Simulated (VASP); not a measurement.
Here is a VASP 6.6.1 calculation.

File POSCAR:

```
Pd
1.0
   -1.5525680091      1.5525680091      1.5525680091
    1.5525680091     -1.5525680091      1.5525680091
    1.5525680091      1.5525680091     -1.5525680091
Pd
1
Direct
    0.0000000000      0.0000000000      0.0000000000
```

Contents of INCAR.step1:

```
  PREC = Accurate
  ENCUT = 550
  ISMEAR = 0
  SIGMA = 0.05
  LREAL = False
  LASPH = True
  NELM = 120
  NBANDS = 11
  GGA = PE
  ALGO = Normal
  EDIFF = 1E-5
  LWAVE = True
  LCHARG = False
  GGA_COMPAT = False
```

File INCAR.step2:

```
  PREC = Accurate
  ENCUT = 550
  EDIFF = 1E-6
  ISMEAR = 0
  SIGMA = 0.05
  LREAL = False
  LASPH = True
  NELM = 120
  ALGO = Normal
  ISIF = 2
  LWAVE = False
  LCHARG = False
  METAGGA = R2SCAN
  LMIXTAU = True
  NBANDS = 11
  ISTART = 1
  GGA_COMPAT = False
```

KPOINTS

```
regular mesh
0
Gamma
  18 18 18
```

Potentials or basis: VASP PAW PBE potentials, release 64 (Pd).

Command:

```console
$ cat potpaw_PBE.64/Pd/POTCAR > POTCAR
$ cp INCAR.step1 INCAR
$ mpirun -np 1 vasp_std > vasp.out
$ cp INCAR.step2 INCAR
$ mpirun -np 1 vasp_std > vasp.out
```

Q: Estimate the band gap on the k mesh.

A: Zero (bands 5 and 6 overlap by 1.73 eV).

Q: Estimate the pressure.

A: 1.2 GPa.

Caveat: the PAW data sets were made with another functional, which shifts forces and pressure a little.

The r2SCAN single point behind this took 2 min (wall time) on one MPI rank of Intel Xeon 8481C. The host was shared, so the time is rough.
